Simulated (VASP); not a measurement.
**HgTe: single point with PBEsol**

HgTe:

```xyz
2
Lattice="0.0000 3.2444 3.2444 3.2444 0.0000 3.2444 3.2444 3.2444 0.0000" Properties=species:S:1:pos:R:3 pbc="T T T"
Hg    0.0000    0.0000    0.0000
Te    1.6222    1.6222    1.6222
```

| Quantity | Value |
| --- | --- |
| Program | VASP 6.6.1 |
| Task | single point |
| Functional | PBEsol |
| Potentials or basis | VASP PAW PBE potentials, release 64 (Hg, Te) |
| Cutoff | 500 eV |
| k mesh | 10 × 10 × 10 |
| Occupations | gaussian, width 0.01 eV |
| Spin | non-collinear spin, zero start, spin-orbit coupling |
| Starting moments | [[0.0, 0.0, 0.0], [0.0, 0.0, 0.0]] μB |
| Dipole correction | no |
| Further INCAR settings | ALGO = Normal; EDIFF = 1e-06; NBANDS = 30 |

- Pressure: 0.3 GPa
- Net moment: 0.00 μB per cell
- Valence electrons inside the program's atomic spheres: Hg 10.53; Te 3.36

Moments on the atoms (μB; x, y, z):
```
Hg  0.00 0.00 0.00
Te  0.00 0.00 0.00
```

It took 4.3 min on 1 thread of Oxide Virtual Turin-like Processor, with other jobs on the host, peak memory 0.47 GiB.

Caveat: the PAW data sets were made with another functional, which shifts forces and pressure a little.
